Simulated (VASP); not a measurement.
# RaAlGe (P-6m2) in VASP: single point with PBEsol

Aim: the single point of RaAlGe with PBEsol.

All numbers are computed with VASP 6.6.1; they aren't measurements. Logs are shortened: lines on timing, memory, paths and dates and some standing lists are left out, and cuts for length are marked.

### 1 The cell of the first run

Symmetry: P-6m2, No. 187, hexagonal system. The conventional cell has a = 4.363 Å, b = 4.363 Å, c = 5.330 Å, α = 90.00°, β = 90.00°, γ = 120.00°. Within 3.3 Å of Al (site symmetry -6m2) lie 3 Ge at 2.52 Å. Ra (site symmetry -6m2) has 6 Al at 3.67 Å and 6 Ge at 3.67 Å and 6 Ra at 4.36 Å within 4.8 Å. Within 3.3 Å of Ge (site symmetry -6m2) lie 3 Al at 2.52 Å.

### 2 Single point, PBEsol

Contents of POSCAR:

```
RaAlGe
1.0
    4.3629515506      0.0000000000      0.0000000000
   -2.1814757753      3.7784268783      0.0000000000
    0.0000000000      0.0000000000      5.3295684591
Al Ra Ge
1 1 1
Direct
    0.6666666667      0.3333333333      0.5000000000
    0.0000000000      0.0000000000      0.0000000000
    0.3333333333      0.6666666667      0.5000000000
```

Contents of INCAR.step1:

```
SYSTEM = RaAlGe
PREC = Accurate ; ENCUT = 520
EDIFF = 1E-7 ; ISMEAR = 0
SIGMA = 0.05 ; LREAL = .False.
LASPH = .True. ; NELM = 100
ALGO = Normal ; ISIF = 2
LWAVE = .False. ; LCHARG = .True.
GGA = PS ; NBANDS = 20
```

Contents of KPOINTS.step1:

```
regular mesh
0
Gamma
  8 8 6
  0 0 0
```

Contents of INCAR.step2:

```
SYSTEM = RaAlGe
PREC = Accurate ; ENCUT = 520
EDIFF = 1E-7 ; ISMEAR = -5
SIGMA = 0.05 ; LREAL = .False.
LASPH = .True. ; NELM = 100
ALGO = Normal ; ISIF = 2
LWAVE = .False. ; LCHARG = .False.
GGA = PS ; LORBIT = 11
NBANDS = 20 ; NEDOS = 1001
ICHARG = 11
```

Contents of KPOINTS.step2:

```
regular mesh
0
Gamma
  12 12 9
  0 0 0
```

Potentials or basis: VASP PAW PBE potentials, release 64 (Al, Ra_sv, Ge_d).

On the command line:

```console
$ cat potpaw_PBE.64/Al/POTCAR potpaw_PBE.64/Ra_sv/POTCAR potpaw_PBE.64/Ge_d/POTCAR > POTCAR
$ cp INCAR.step1 INCAR
$ cp KPOINTS.step1 KPOINTS
$ mpirun -np 1 vasp_std > vasp.out
$ cp INCAR.step2 INCAR
$ cp KPOINTS.step2 KPOINTS
$ mpirun -np 1 vasp_std > vasp.out
```

OUTCAR:

```text
SYSTEM = RaAlGe
   PREC = Accurate
   ENCUT = 520
   EDIFF = 1E-7
   ISMEAR = -5
   LREAL = .False.
   LASPH = .True.
   NELM = 100
   ISIF = 2
   GGA = PS
   LORBIT = 11
   ICHARG = 11

 ion  position               nearest neighbor table
   1  0.667  0.333  0.500-   3 2.52   3 2.52   3 2.52
   2  0.000  0.000  0.000-
   3  0.333  0.667  0.500-   1 2.52   1 2.52   1 2.52

  LATTYP: Found a hexagonal cell.
 ALAT       =     4.3629515506
 C/A-ratio  =     1.2215511443

  Lattice vectors:

 A1 = (   4.3629515506,   0.0000000000,   0.0000000000)
 A2 = (  -2.1814757753,   3.7784268783,   0.0000000000)
 A3 = (   0.0000000000,   0.0000000000,   5.3295684591)

Analysis of symmetry for initial positions (statically):
=====================================================================
 Subroutine PRICEL returns:
 Original cell was already a primitive cell.

 Routine SETGRP: Setting up the symmetry group for a
 hexagonal supercell.

 Subroutine GETGRP returns: Found 12 space group operations
 (whereof 12 operations were pure point group operations)
 out of a pool of 24 trial point group operations.

The static configuration has the point symmetry D_3h.

Analysis of symmetry for dynamics (positions and initial velocities):
=====================================================================
 Subroutine PRICEL returns:
 Original cell was already a primitive cell.

 Routine SETGRP: Setting up the symmetry group for a
 hexagonal supercell.

 Subroutine GETGRP returns: Found 12 space group operations
 (whereof 12 operations were pure point group operations)
 out of a pool of 24 trial point group operations.

The dynamic configuration has the point symmetry D_3h.

 Subroutine INISYM returns: Found 12 space group operations
 (whereof 12 operations are pure point group operations),
 and found     1 'primitive' translations

----------------------------------------------------------------------------------------

                                     Primitive cell

  volume of cell :      87.8584

  direct lattice vectors                    reciprocal lattice vectors
     4.362951551  0.000000000  0.000000000     0.229202637  0.132330204  0.000000000
    -2.181475775  3.778426878  0.000000000     0.000000000  0.264660408  0.000000000
     0.000000000  0.000000000  5.329568459     0.000000000  0.000000000  0.187632452

  length of vectors
     4.362951551  4.362951551  5.329568459     0.264660408  0.264660408  0.187632452

  position of ions in fractional coordinates (direct lattice)
     0.666666667  0.333333333  0.500000000
     0.000000000  0.000000000  0.000000000
     0.333333333  0.666666667  0.500000000

  ion indices of the primitive-cell ions
   primitive index   ion index
                 1           1
                 2           2
                 3           3

----------------------------------------------------------------------------------------

 KPOINTS: regular mesh

Automatic generation of k-mesh.
 Grid dimensions read from file:
 generate k-points for:   12   12    9

 Generating k-lattice:

  Cartesian coordinates                     Fractional coordinates (reciprocal lattice)
     0.019100220  0.011027517  0.000000000     0.083333333 -0.000000000  0.000000000
     0.000000000  0.022055034  0.000000000     0.000000000  0.083333333  0.000000000
     0.000000000  0.000000000  0.020848050     0.000000000  0.000000000  0.111111111

  Length of vectors
     0.022055034  0.022055034  0.020848050

  Shift w.r.t. Gamma in fractional coordinates (k-lattice)
     0.000000000  0.000000000  0.000000000

 TETIRR: Found   1248 inequivalent tetrahedra from     7776

 Subroutine IBZKPT returns following result:
 ===========================================

 Found     95 irreducible k-points:

 Following reciprocal coordinates:
            Coordinates               Weight
  0.000000  0.000000  0.000000      1.000000
  0.083333  0.000000  0.000000      6.000000
  0.166667 -0.000000  0.000000      6.000000
  0.250000 -0.000000  0.000000      6.000000
  0.333333  0.000000  0.000000      6.000000
  0.416667 -0.000000  0.000000      6.000000
[... 16 lines left out ...]
  0.250000 -0.000000  0.111111     12.000000
  0.333333  0.000000  0.111111     12.000000
 [... further k-points ...]
   k-points           NKPTS =     95   k-points in BZ     NKDIM =     95   number of bands    NBANDS=     20
   number of dos      NEDOS =   1001   number of ions     NIONS =      3
   total plane-waves  NPLWV =  40960
   dimension x,y,z NGX =    32 NGY =   32 NGZ =   40
   dimension x,y,z NGXF=    64 NGYF=   64 NGZF=   80
   ions per type =               1   1   1
   NGX,Y,Z   is equivalent  to a cutoff of  12.19, 12.19, 12.48 a.u.
   NGXF,Y,Z  is equivalent  to a cutoff of  24.39, 24.39, 24.95 a.u.
 SYSTEM =  RaAlGe
   PREC   = accura    normal or accurate (medium, high low for compatibility)
   ISTART =      0    job   : 0-new  1-cont  2-samecut
   ICHARG =     11    charge: 1-file 2-atom 10-const
   ISPIN  =      1    spin polarized calculation?
   LNONCOLLINEAR =      F non collinear calculations
   LSORBIT =      F    spin-orbit coupling
   LASPH  =      T    aspherical Exc in radial PAW
   ENCUT  =  520.0 eV  38.22 Ry    6.18 a.u.   8.11  8.11  9.91*2*pi/ulx,y,z
   NELM   =    100;   NELMIN=  2; NELMDL=  0     # of ELM steps
   EDIFF  = 0.1E-06   stopping-criterion for ELM
   LREAL  =      F    real-space projection
   EDIFFG = 0.1E-05   stopping-criterion for IOM
   NSW    =      0    number of steps for IOM
   IBRION =     -1    ionic relax: 0-MD 1-quasi-New 2-CG
   NFREE  =      0    steps in history (QN), initial steepest desc. (CG)
   ISIF   =      2    stress and relaxation
   ISYM   =      2    0-nonsym 1-usesym 2-fastsym
   POTIM  = 0.5000    time-step for ionic-motion
   TEBEG  =    0.0;   TEEND  =   0.0 temperature during run
   PSTRESS=    0.0 pullay stress
   NELECT =      27.0000    total number of electrons
   NUPDOWN=      -1.0000    fix difference up-down
   EMIN   =  10.00;   EMAX   =-10.00  energy-range for DOS
   EFERMI =   0.00;   METHOD = LEGACY
   ISMEAR =    -5;   SIGMA  =   0.05  broadening in eV -4-tet -1-fermi 0-gaus
   EFERMI_NEDOS =   21; number of points for ismear=-14 and -15
   IALGO  =     38    algorithm
   IMIX   =      4    mixing-type and parameters
     AMIX     =   0.40;   BMIX     =  1.00
     AMIX_MAG =   1.60;   BMIX_MAG =  1.00
  volume/ion in A,a.u.               =      29.29       197.63
  Fermi-wavevector in a.u.,A,eV,Ry     =   1.104761  2.087695 16.605863  1.220496
  Thomas-Fermi vector in A             =   2.241238
   LORBIT       =     11    0 simple, 1 ext, 2 COOP (PROOUT), +10 PAW based schemes
   GGA     = PS    functional components
   LHFCALC =     F    Hartree Fock is set to
   AEXX    =    0.0000 exact exchange contribution
   IVDW    =     0    specifies the selected vdW correction
   LEPSILON=     F    determine dielectric tensor
   LRPA    =     F    only Hartree local field effects (RPA)
 non-spin polarized calculation
 Fermi weights with tetrahedron method with Bloechl corrections
  energy-cutoff  :      520.00
  volume of cell :       87.86
 maximum number of plane-waves:      2390

 number of electron      26.9999999 magnetization

 Free energy of the ion-electron system (eV)
  ---------------------------------------------------
  ext. energy  EPLUGINS =         0.00000000
  ---------------------------------------------------
  free energy    TOTEN  =       -11.72023702 eV

  energy without entropy =      -11.72023702  energy(sigma->0) =      -11.72023702

 E-fermi :   4.9089     XC(G=0):  -9.5544

 val. band max:        4.9017778596   @ k =   0.2500   0.2500   0.2222
 cond. band min:       4.9383211417   @ k =   0.2500   0.1667   0.3333
 fundamental gap:      0.0365432821
 Fermi energy:         4.9089467676

 k-point     1 :       0.0000    0.0000    0.0000
  band No.  band energies     occupation
      1     -24.9343      2.00000
      2     -19.2258      2.00000
      3     -19.2258      2.00000
      4     -19.2032      2.00000
      5     -19.1960      2.00000
      6     -19.1960      2.00000
[... 12 lines left out ...]
     19       9.0720      0.00000
     20       9.3481      0.00000

 k-point     2 :       0.0833    0.0000    0.0000
  band No.  band energies     occupation
      1     -24.9317      2.00000
      2     -19.2258      2.00000
      3     -19.2256      2.00000
      4     -19.2031      2.00000
      5     -19.1961      2.00000
      6     -19.1960      2.00000
[... 12 lines left out ...]
     19       9.0124      0.00000
     20       9.2572      0.00000

 k-point     3 :       0.1667   -0.0000    0.0000
  band No.  band energies     occupation
      1     -24.9248      2.00000
      2     -19.2259      2.00000
      3     -19.2251      2.00000
      4     -19.2027      2.00000
      5     -19.1963      2.00000
      6     -19.1961      2.00000
[... 12 lines left out ...]
     19       8.5486      0.00000
     20       8.8616      0.00000

 k-point     4 :       0.2500   -0.0000    0.0000
  band No.  band energies     occupation
      1     -24.9153      2.00000
      2     -19.2260      2.00000
      3     -19.2243      2.00000
      4     -19.2023      2.00000
      5     -19.1966      2.00000
      6     -19.1962      2.00000
[... 429 lines left out ...]
 k-point    23 :       0.2500   -0.0000    0.1111
  band No.  band energies     occupation
      1     -24.9151      2.00000
      2     -19.2260      2.00000
      3     -19.2243      2.00000
      4     -19.2022      2.00000
      5     -19.1966      2.00000
      6     -19.1962      2.00000
[... 12 lines left out ...]
     19       8.9836      0.00000
     20       9.1353      0.00000

 k-point    24 :       0.3333    0.0000    0.1111
  band No.  band energies     occupation
      1     -24.9056      2.00000
      2     -19.2261      2.00000
      3     -19.2236      2.00000
      4     -19.2017      2.00000
      5     -19.1969      2.00000
      6     -19.1963      2.00000
[... 12 lines left out ...]
     19       9.5520      0.00000
     20      10.0999      0.00000

 [... further k-points ...]
[... 5 lines left out ...]
  --------------------------------------------------------------------------------------
  -------------------------------------------------------------------------------------
  Total       -0.1239525     -0.1239525     -0.0655894      0.0000000      0.0000000      0.0000000
  in kB       -2.2603858     -2.2603858     -1.1960819      0.0000000      0.0000000      0.0000000
  external PRESSURE =      -1.9056179 kB  Pullay stress =       0.0000000 kB

 VOLUME and BASIS-vectors are now :
 -----------------------------------------------------------------------------
  energy-cutoff  :      520.00
  volume of cell :       87.86
      direct lattice vectors                 reciprocal lattice vectors
     4.362951551  0.000000000  0.000000000     0.229202637  0.132330204  0.000000000
    -2.181475775  3.778426878  0.000000000     0.000000000  0.264660408  0.000000000
     0.000000000  0.000000000  5.329568459     0.000000000  0.000000000  0.187632452

 POSITION                                       TOTAL-FORCE (eV/Angst)
 -----------------------------------------------------------------------------------
      2.18148      1.25948      2.66478        -0.000000     -0.000000      0.000000
      0.00000      0.00000      0.00000         0.000000     -0.000000      0.000000
     -0.00000      2.51895      2.66478         0.000000      0.000000      0.000000
 -----------------------------------------------------------------------------------
    total drift:                                0.008728     -0.005039     -0.000000

  FREE ENERGIE OF THE ION-ELECTRON SYSTEM (eV)
  ---------------------------------------------------
  free  energy   TOTEN  =       -11.7202370184 eV

  energy  without entropy=      -11.7202370184  energy(sigma->0) =      -11.72023702

 total charge

# of ion       s       p       d       f       tot
--------------------------------------------------
    1        0.421   0.371   0.000   0.000   0.791
    2        1.988   5.237   0.248   0.021   7.494
    3        1.125   1.267   9.985   0.000  12.377
--------------------------------------------------
tot          3.533   6.875  10.233   0.021  20.662
```

Wall time 2.4 min (1 thread of Intel Xeon Platinum 8488C (Sapphire Rapids), shared host); peak memory 0.35 GiB.

What came out:

* Valence electrons inside the program's atomic spheres: Al 0.79; Ra 7.49; Ge 12.38

Levels at points of the mesh, in eV from the Fermi level:
```tsv
k point	band 12	band 13	band 14	band 15	band 16	band 17
(0.00, 0.00, 0.00)	-1.11	-1.11	-0.95	0.20	2.72	2.72
(0.50, 0.00, 0.00)	-1.86	-1.83	-0.53	1.14	1.89	3.10
```

Caveat: the PAW data sets were made with another functional, which shifts forces and pressure a little; spin-orbit coupling is left out, which moves the levels of the heavy elements.
